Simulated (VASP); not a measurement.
# Na3ScTlP3 (P4mm) in VASP: further runs, part 2 of 2

VASP 6.6.1.

## Step 3: Relaxation of cell and atoms, PBE

This run uses another cell than the first one, of 29.84 Å³/atom.

File INCAR:

```
PREC = Accurate ; ENCUT = 500
EDIFF = 1E-7 ; ISMEAR = 0
SIGMA = 0.1 ; LREAL = F
LASPH = T ; NELM = 120
ALGO = Normal ; ISIF = 3
LWAVE = F ; LCHARG = F
GGA = PE ; IBRION = 2
NSW = 100 ; EDIFFG = -0.01
GGA_COMPAT = F ; NELMIN = 4
```

File KPOINTS:

```
Automatic mesh
0
Gamma
  6 6 4
```

File POSCAR:

```
Na3ScTlP3
1.0
    5.3464350173      0.0000000000      0.0000000000
    0.0000000000      5.3464350173      0.0000000000
    0.0000000000      0.0000000000      8.3510539074
Na Sc Tl P
3 1 1 3
Direct
    0.0000000000      0.5000000000      0.9376139275
    0.5000000000      0.0000000000      0.9376139275
    0.0000000000      0.0000000000      0.3050321866
    0.0000000000      0.0000000000      0.6787584191
    0.5000000000      0.5000000000      0.5534893778
    0.0000000000      0.5000000000      0.5694324887
    0.5000000000      0.0000000000      0.5694324887
    0.0000000000      0.0000000000     -0.0239771961
```

Potentials or basis: VASP PAW PBE potentials, release 64 (Na_pv, Sc_sv, Tl_d, P).

Launch:

```
$ cat potpaw_PBE.64/Na_pv/POTCAR potpaw_PBE.64/Sc_sv/POTCAR potpaw_PBE.64/Tl_d/POTCAR potpaw_PBE.64/P/POTCAR > POTCAR
$ mpirun -np 1 vasp_std > vasp.out
```

OUTCAR:

```text
PREC = Accurate
   ENCUT = 500
   EDIFF = 1E-7
   ISMEAR = 0
   LREAL = F
   LASPH = T
   NELM = 120
   ISIF = 3
   GGA = PE
   IBRION = 2
   NSW = 100
   EDIFFG = -0.01
   NELMIN = 4

 ion  position               nearest neighbor table
   1  0.000  0.500  0.938-   8 2.69   8 2.69
   2  0.500  0.000  0.938-   8 2.69   8 2.69
   3  0.000  0.000  0.305-   8 2.75
   4  0.000  0.000  0.679-   8 2.48   7 2.82   6 2.82   6 2.82   7 2.82
   5  0.500  0.500  0.553-   6 2.68   7 2.68   7 2.68   6 2.68
   6  0.000  0.500  0.569-   5 2.68   5 2.68   4 2.82   4 2.82
   7  0.500  0.000  0.569-   5 2.68   5 2.68   4 2.82   4 2.82
   8  0.000  0.000  0.976-   4 2.48   2 2.69   1 2.69   1 2.69   2 2.69   3 2.75

  LATTYP: Found a simple tetragonal cell.
 ALAT       =     5.3464350173
 C/A-ratio  =     1.5619854876

  Lattice vectors:

 A1 = (   5.3464350173,   0.0000000000,   0.0000000000)
 A2 = (   0.0000000000,   5.3464350173,   0.0000000000)
 A3 = (   0.0000000000,   0.0000000000,   8.3510539074)

Analysis of symmetry for initial positions (statically):
=====================================================================
 Subroutine PRICEL returns:
 Original cell was already a primitive cell.

 Routine SETGRP: Setting up the symmetry group for a
 simple tetragonal supercell.

 Subroutine GETGRP returns: Found  8 space group operations
 (whereof  8 operations were pure point group operations)
 out of a pool of 16 trial point group operations.

The static configuration has the point symmetry C_4v.

Analysis of symmetry for dynamics (positions and initial velocities):
[... 203 lines left out ...]
      0.00000      0.00000      8.15082         0.000000     -0.000000      0.011218
 -----------------------------------------------------------------------------------
    total drift:                               -0.000000      0.000000      0.000077

  FREE ENERGIE OF THE ION-ELECTRON SYSTEM (eV)
  ---------------------------------------------------
  free  energy   TOTEN  =       -31.0533645247 eV

  energy  without entropy=      -31.0527923998  energy(sigma->0) =      -31.05307846

--------------------------------------- Ionic step        2  -------------------------------------------

 number of electron      59.9999977 magnetization

 Free energy of the ion-electron system (eV)
  ---------------------------------------------------
  ext. energy  EPLUGINS =         0.00000000
  ---------------------------------------------------
  free energy    TOTEN  =       -31.05339050 eV

  energy without entropy =      -31.05280705  energy(sigma->0) =      -31.05309878

 E-fermi :   1.6067     XC(G=0):  -7.5475

 val. band max:        1.4548131514   @ k =   0.3333   0.3333   0.5000
 cond. band min:       1.7812142325   @ k =   0.3333   0.3333   0.5000
 fundamental gap:      0.3264010811
 Fermi energy:         1.6066640009

 k-point     1 :       0.0000    0.0000    0.0000
  band No.  band energies     occupation
      1     -47.6250      2.00000
      2     -26.2651      2.00000
      3     -26.2651      2.00000
      4     -26.2181      2.00000
      5     -22.3587      2.00000
      6     -22.3587      2.00000
[... 925 lines left out ...]
     35       4.4503      0.00000
     36       4.5715      0.00000

 [... further k-points ...]

------------------------ aborting loop because EDIFF is reached ----------------------------------------

  FORCE on cell =-STRESS in cart. coord.  units (eV):
  Direction    XX          YY          ZZ          XY          YZ          ZX
  --------------------------------------------------------------------------------------
  -------------------------------------------------------------------------------------
  Total       -0.0056100     -0.0056100      0.0021779      0.0000000     -0.0000000      0.0000000
  in kB       -0.0376285     -0.0376285      0.0146079      0.0000000     -0.0000000      0.0000000
  external PRESSURE =      -0.0202163 kB  Pullay stress =       0.0000000 kB

 VOLUME and BASIS-vectors are now :
 -----------------------------------------------------------------------------
  energy-cutoff  :      500.00
  volume of cell :      238.87
      direct lattice vectors                 reciprocal lattice vectors
     5.347402396  0.000000000  0.000000000     0.187006686  0.000000000  0.000000000
     0.000000000  5.347402396  0.000000000     0.000000000  0.187006686  0.000000000
     0.000000000  0.000000000  8.353619211     0.000000000  0.000000000  0.119708593

 POSITION                                       TOTAL-FORCE (eV/Angst)
 -----------------------------------------------------------------------------------
      0.00000      2.67370      7.83253        -0.000000      0.000000      0.000680
      2.67370      5.34740      7.83253        -0.000000     -0.000000      0.000680
      0.00000      0.00000      2.54862        -0.000000      0.000000      0.007391
      0.00000      5.34740      5.66956         0.000000      0.000000      0.002740
      2.67370      2.67370      4.62377        -0.000000     -0.000000      0.002708
      0.00000      2.67370      4.75644        -0.000000      0.000000     -0.005994
      2.67370      5.34740      4.75644        -0.000000      0.000000     -0.005994
      0.00000      5.34740      8.15386        -0.000000      0.000000     -0.002211
 -----------------------------------------------------------------------------------
    total drift:                               -0.000000      0.000000      0.000035

  FREE ENERGIE OF THE ION-ELECTRON SYSTEM (eV)
  ---------------------------------------------------
  free  energy   TOTEN  =       -31.0533905011 eV

  energy  without entropy=      -31.0528070497  energy(sigma->0) =      -31.05309878

 reached required accuracy - stopping structural energy minimisation
```

OSZICAR:

```text
N       E                     dE             d eps       ncg     rms          rms(c)
DAV:   1     0.642929386612E+03    0.64293E+03   -0.27592E+04  2168   0.155E+03
DAV:   2     0.375548425742E+02   -0.60537E+03   -0.59776E+03  2264   0.469E+02
DAV:   3    -0.319949000796E+02   -0.69550E+02   -0.67768E+02  3036   0.159E+02
DAV:   4    -0.357467372313E+02   -0.37518E+01   -0.37280E+01  3024   0.371E+01
[... 19 lines left out ...]
DAV:   3    -0.310533991672E+02    0.28021E-04   -0.90185E-05  2964   0.691E-02    0.212E-02
DAV:   4    -0.310533935960E+02    0.55712E-05   -0.12710E-05  3036   0.316E-02    0.125E-02
DAV:   5    -0.310533910945E+02    0.25015E-05   -0.13788E-06  2856   0.760E-03    0.284E-03
DAV:   6    -0.310533905775E+02    0.51701E-06   -0.19772E-07  1936   0.336E-03    0.724E-04
DAV:   7    -0.310533905011E+02    0.76387E-07   -0.47593E-08  1364   0.181E-03
   2 F= -.31053391E+02 E0= -.31053099E+02  d E =-.259764E-04
```

Run time: 9 min. Hardware: 1 thread of Oxide Virtual Turin-like, shared host; peak memory 0.46 GiB.

What came out:

| Property | Result |
| --- | --- |
| Free energy | -31.0534 eV |
| Relaxed volume | 29.86 Å³/atom |
| Relaxed cell | a = 5.347 Å, b = 5.347 Å, c = 8.354 Å, α = 90.00°, β = 90.00°, γ = 90.00° |
| Space group after relaxing (to 0.1 Å) | P4mm (No. 99) |
| Energy gained by relaxing | 0.0 meV/atom |
| Ionic steps | 2 |
| Pressure after relaxing | 0.0 GPa |
| Largest force after relaxing | 0.007 eV/Å |
| Band gap on the k mesh | zero (bands 30 and 31 overlap by 0.97 eV) |

Forces on the atoms (eV/Å):
```
Na   0.000  0.000  0.001
Na   0.000  0.000  0.001
Na   0.000  0.000  0.007
Sc   0.000  0.000  0.003
Tl   0.000  0.000  0.003
P    0.000  0.000 -0.006
P    0.000  0.000 -0.006
P    0.000  0.000 -0.002
```

Final structure:
```xyz
8
Lattice="5.3474 0.0000 0.0000 0.0000 5.3474 0.0000 0.0000 0.0000 8.3536" Properties=species:S:1:pos:R:3 pbc="T T T"
Na    0.0000    2.6737    7.8325
Na    2.6737    5.3474    7.8325
Na    0.0000    0.0000    2.5486
Sc    0.0000    5.3474    5.6696
Tl    2.6737    2.6737    4.6238
P     0.0000    2.6737    4.7564
P     2.6737    5.3474    4.7564
P     0.0000    5.3474    8.1539
```

Caveat: spin-orbit coupling is left out, which moves the levels of the heavy elements.

## Step 4: Relaxation of cell and atoms, PBE

This run uses another cell than the first one, of 29.84 Å³/atom.

File INCAR:

```
PREC = Accurate
ENCUT = 500
EDIFF = 1E-7
ISMEAR = 0
SIGMA = 0.1
LREAL = False
LASPH = True
NELM = 120
ALGO = Normal
ISIF = 3
LWAVE = False
LCHARG = False
GGA = PE
IBRION = 2
NSW = 80
EDIFFG = -0.001
GGA_COMPAT = False
NELMIN = 4
```

KPOINTS is that of step 3.

POSCAR is that of step 3.

Potentials or basis: VASP PAW PBE potentials, release 64 (Na_pv, Sc_sv, Tl_d, P).

Launch:

```
$ cat potpaw_PBE.64/Na_pv/POTCAR potpaw_PBE.64/Sc_sv/POTCAR potpaw_PBE.64/Tl_d/POTCAR potpaw_PBE.64/P/POTCAR > POTCAR
$ mpirun -np 1 vasp_std > vasp.out
```

OUTCAR:

```text
PREC = Accurate
   ENCUT = 500
   EDIFF = 1E-7
   ISMEAR = 0
   LREAL = False
   LASPH = True
   NELM = 120
   ISIF = 3
   GGA = PE
   IBRION = 2
   NSW = 80
   EDIFFG = -0.001
   NELMIN = 4

 ion  position               nearest neighbor table
   1  0.000  0.500  0.938-   8 2.69   8 2.69
   2  0.500  0.000  0.938-   8 2.69   8 2.69
   3  0.000  0.000  0.305-   8 2.75
   4  0.000  0.000  0.679-   8 2.48   7 2.82   6 2.82   6 2.82   7 2.82
   5  0.500  0.500  0.553-   6 2.68   7 2.68   7 2.68   6 2.68
   6  0.000  0.500  0.569-   5 2.68   5 2.68   4 2.82   4 2.82
   7  0.500  0.000  0.569-   5 2.68   5 2.68   4 2.82   4 2.82
   8  0.000  0.000  0.976-   4 2.48   2 2.69   1 2.69   1 2.69   2 2.69   3 2.75

  LATTYP: Found a simple tetragonal cell.
 ALAT       =     5.3464350173
 C/A-ratio  =     1.5619854876

  Lattice vectors:

 A1 = (   5.3464350173,   0.0000000000,   0.0000000000)
 A2 = (   0.0000000000,   5.3464350173,   0.0000000000)
 A3 = (   0.0000000000,   0.0000000000,   8.3510539074)

Analysis of symmetry for initial positions (statically):
=====================================================================
 Subroutine PRICEL returns:
 Original cell was already a primitive cell.

 Routine SETGRP: Setting up the symmetry group for a
 simple tetragonal supercell.

 Subroutine GETGRP returns: Found  8 space group operations
 (whereof  8 operations were pure point group operations)
 out of a pool of 16 trial point group operations.

The static configuration has the point symmetry C_4v.

Analysis of symmetry for dynamics (positions and initial velocities):
=====================================================================
 Subroutine PRICEL returns:
 Original cell was already a primitive cell.

 Routine SETGRP: Setting up the symmetry group for a
 simple tetragonal supercell.

 Subroutine GETGRP returns: Found  8 space group operations
 (whereof  8 operations were pure point group operations)
 out of a pool of 16 trial point group operations.

The dynamic configuration has the point symmetry C_4v.

 Subroutine INISYM returns: Found  8 space group operations
 (whereof  8 operations are pure point group operations),
 and found     1 'primitive' translations

----------------------------------------------------------------------------------------

                                     Primitive cell

  volume of cell :     238.7096

  direct lattice vectors                    reciprocal lattice vectors
     5.346435017  0.000000000  0.000000000     0.187040523  0.000000000  0.000000000
     0.000000000  5.346435017  0.000000000     0.000000000  0.187040523  0.000000000
     0.000000000  0.000000000  8.351053907     0.000000000  0.000000000  0.119745365

  length of vectors
     5.346435017  5.346435017  8.351053907     0.187040523  0.187040523  0.119745365

  position of ions in fractional coordinates (direct lattice)
     0.000000000  0.500000000  0.937613928
     0.500000000  0.000000000  0.937613928
     0.000000000  0.000000000  0.305032187
     0.000000000  0.000000000  0.678758419
     0.500000000  0.500000000  0.553489378
     0.000000000  0.500000000  0.569432489
     0.500000000  0.000000000  0.569432489
     0.000000000  0.000000000  0.976022804

  ion indices of the primitive-cell ions
   primitive index   ion index
[... 75 lines left out ...]
   LNONCOLLINEAR =      F non collinear calculations
   LSORBIT =      F    spin-orbit coupling
   LASPH  =      T    aspherical Exc in radial PAW
   ENCUT  =  500.0 eV  36.75 Ry    6.06 a.u.   9.75  9.75 15.23*2*pi/ulx,y,z
   NELM   =    120;   NELMIN=  4; NELMDL= -5     # of ELM steps
   EDIFF  = 0.1E-06   stopping-criterion for ELM
   LREAL  =      F    real-space projection
   EDIFFG = -.1E-02   stopping-criterion for IOM
   NSW    =     80    number of steps for IOM
   IBRION =      2    ionic relax: 0-MD 1-quasi-New 2-CG
   NFREE  =      1    steps in history (QN), initial steepest desc. (CG)
   ISIF   =      3    stress and relaxation
   ISYM   =      2    0-nonsym 1-usesym 2-fastsym
   POTIM  = 0.5000    time-step for ionic-motion
   TEBEG  =    0.0;   TEEND  =   0.0 temperature during run
   PSTRESS=    0.0 pullay stress
   NELECT =      60.0000    total number of electrons
   NUPDOWN=      -1.0000    fix difference up-down
   EMIN   =  10.00;   EMAX   =-10.00  energy-range for DOS
   EFERMI =   0.00;   METHOD = LEGACY
   ISMEAR =     0;   SIGMA  =   0.10  broadening in eV -4-tet -1-fermi 0-gaus
   EFERMI_NEDOS =   21; number of points for ismear=-14 and -15
   IALGO  =     38    algorithm
   IMIX   =      4    mixing-type and parameters
     AMIX     =   0.40;   BMIX     =  1.00
     AMIX_MAG =   1.60;   BMIX_MAG =  1.00
  volume/ion in A,a.u.               =      29.84       201.36
  Fermi-wavevector in a.u.,A,eV,Ry     =   1.033162  1.952394 14.523195  1.067425
  Thomas-Fermi vector in A             =   2.167396
   LORBIT       =      0    0 simple, 1 ext, 2 COOP (PROOUT), +10 PAW based schemes
   GGA     = PE    functional components
   LHFCALC =     F    Hartree Fock is set to
   AEXX    =    0.0000 exact exchange contribution
   IVDW    =     0    specifies the selected vdW correction
   LEPSILON=     F    determine dielectric tensor
   LRPA    =     F    only Hartree local field effects (RPA)
 conjugate gradient relaxation of ions
 non-spin polarized calculation
 Gauss-broadening in eV      SIGMA  =   0.10
  energy-cutoff  :      500.00
  volume of cell :      238.71
 maximum number of plane-waves:      6100
 NGX is ok and might be reduce to    40

--------------------------------------- Ionic step        1  -------------------------------------------

 number of electron      59.9999978 magnetization

 Free energy of the ion-electron system (eV)
  ---------------------------------------------------
  ext. energy  EPLUGINS =         0.00000000
  ---------------------------------------------------
  free energy    TOTEN  =       -31.05336452 eV

  energy without entropy =      -31.05279240  energy(sigma->0) =      -31.05307846

------------------------ aborting loop because EDIFF is reached ----------------------------------------

  FORCE on cell =-STRESS in cart. coord.  units (eV):
  Direction    XX          YY          ZZ          XY          YZ          ZX
  --------------------------------------------------------------------------------------
  -------------------------------------------------------------------------------------
  Total        0.0300048      0.0300048      0.0509397      0.0000000      0.0000000      0.0000000
  in kB        0.2013872      0.2013872      0.3418983      0.0000000      0.0000000      0.0000000
  external PRESSURE =       0.2482242 kB  Pullay stress =       0.0000000 kB
[... 107 lines left out ...]
  FREE ENERGIE OF THE ION-ELECTRON SYSTEM (eV)
  ---------------------------------------------------
  free  energy   TOTEN  =       -31.0533905370 eV

  energy  without entropy=      -31.0528057359  energy(sigma->0) =      -31.05309814

[... ionic steps 4 to 9 ...]

--------------------------------------- Ionic step       10  -------------------------------------------

 number of electron      59.9999976 magnetization

------------------------ aborting loop because EDIFF is reached ----------------------------------------
[... 79 lines left out ...]
--------------------------------------- Ionic step       12  -------------------------------------------

 number of electron      59.9999976 magnetization

 Free energy of the ion-electron system (eV)
  ---------------------------------------------------
  ext. energy  EPLUGINS =         0.00000000
  ---------------------------------------------------
  free energy    TOTEN  =       -31.05342258 eV

  energy without entropy =      -31.05285474  energy(sigma->0) =      -31.05313866

 E-fermi :   1.6086     XC(G=0):  -7.5495

 val. band max:        1.4556058312   @ k =   0.3333   0.3333   0.5000
 cond. band min:       1.7839821369   @ k =   0.3333   0.3333   0.5000
 fundamental gap:      0.3283763057
 Fermi energy:         1.6086264111

 k-point     1 :       0.0000    0.0000    0.0000
  band No.  band energies     occupation
      1     -47.6236      2.00000
      2     -26.2639      2.00000
      3     -26.2639      2.00000
      4     -26.2166      2.00000
      5     -22.3525      2.00000
      6     -22.3525      2.00000
[... 925 lines left out ...]
     35       4.4556      0.00000
     36       4.5751      0.00000

 [... further k-points ...]

------------------------ aborting loop because EDIFF is reached ----------------------------------------

  FORCE on cell =-STRESS in cart. coord.  units (eV):
  Direction    XX          YY          ZZ          XY          YZ          ZX
  --------------------------------------------------------------------------------------
  -------------------------------------------------------------------------------------
  Total        0.0032615      0.0032615      0.0046555      0.0000000     -0.0000000      0.0000000
  in kB        0.0218867      0.0218867      0.0312419      0.0000000     -0.0000000      0.0000000
  external PRESSURE =       0.0250051 kB  Pullay stress =       0.0000000 kB
[... 23 lines left out ...]
  FREE ENERGIE OF THE ION-ELECTRON SYSTEM (eV)
  ---------------------------------------------------
  free  energy   TOTEN  =       -31.0534225773 eV

  energy  without entropy=      -31.0528547432  energy(sigma->0) =      -31.05313866

 reached required accuracy - stopping structural energy minimisation
```

Wall time 27 min (1 thread of Oxide Virtual Turin-like, shared host); peak memory 0.46 GiB.

What came out:

```yaml
Free_energy: -31.0534 eV
Relaxed_volume: 29.84 Å³/atom
Relaxed_cell: a = 5.347 Å, b = 5.347 Å, c = 8.351 Å, α = 90.00°, β = 90.00°, γ = 90.00°
Space_group_after_relaxing_to_0.1_Å: P4mm (No. 99)
Energy_gained_by_relaxing: 0.0 meV/atom
Ionic_steps: 12
Pressure_after_relaxing: 0.0 GPa
Band_gap_on_the_k_mesh: zero (bands 30 and 31 overlap by 0.97 eV)
```

Final structure:
```
Na Sc Tl P
1.0
     5.34691    0.00000    0.00000
     0.00000    5.34691    0.00000
     0.00000    0.00000    8.35096
Na Sc Tl P
3 1 1 3
Cartesian
  5.3469 2.6735 7.8305
  2.6735 0.0000 7.8305
  5.3469 0.0000 2.5508
  0.0000 0.0000 5.6677
  2.6735 2.6735 4.6241
  5.3469 2.6735 4.7519
  2.6735 0.0000 4.7519
  0.0000 0.0000 8.1517
```

Levels at points of the mesh, in eV from the Fermi level:
```
           k point  band 27  band 28  band 29  band 30  band 31  band 32  band 33  band 34
(0.00, 0.00, 0.00)    -0.63    -0.63    -0.61    -0.40    -0.40     1.45     1.80     2.86
(0.50, 0.00, 0.00)    -1.38    -0.94    -0.66    -0.52     2.02     2.08     2.46     2.60
(0.50, 0.50, 0.00)    -0.66    -0.53    -0.53     0.57     1.30     1.54     2.49     2.49
(0.00, 0.00, 0.50)    -0.65    -0.65    -0.62    -0.39    -0.39     1.80     2.07     2.64
(0.50, 0.00, 0.50)    -1.32    -0.89    -0.58    -0.53     1.80     2.32     2.45     2.67
(0.50, 0.50, 0.50)    -0.66    -0.25    -0.25     0.41     1.30     1.76     2.27     2.27
```

Caveat: spin-orbit coupling is left out, which moves the levels of the heavy elements.

The gap in the log of VASP goes by the Fermi energy; the results here count the filled bands.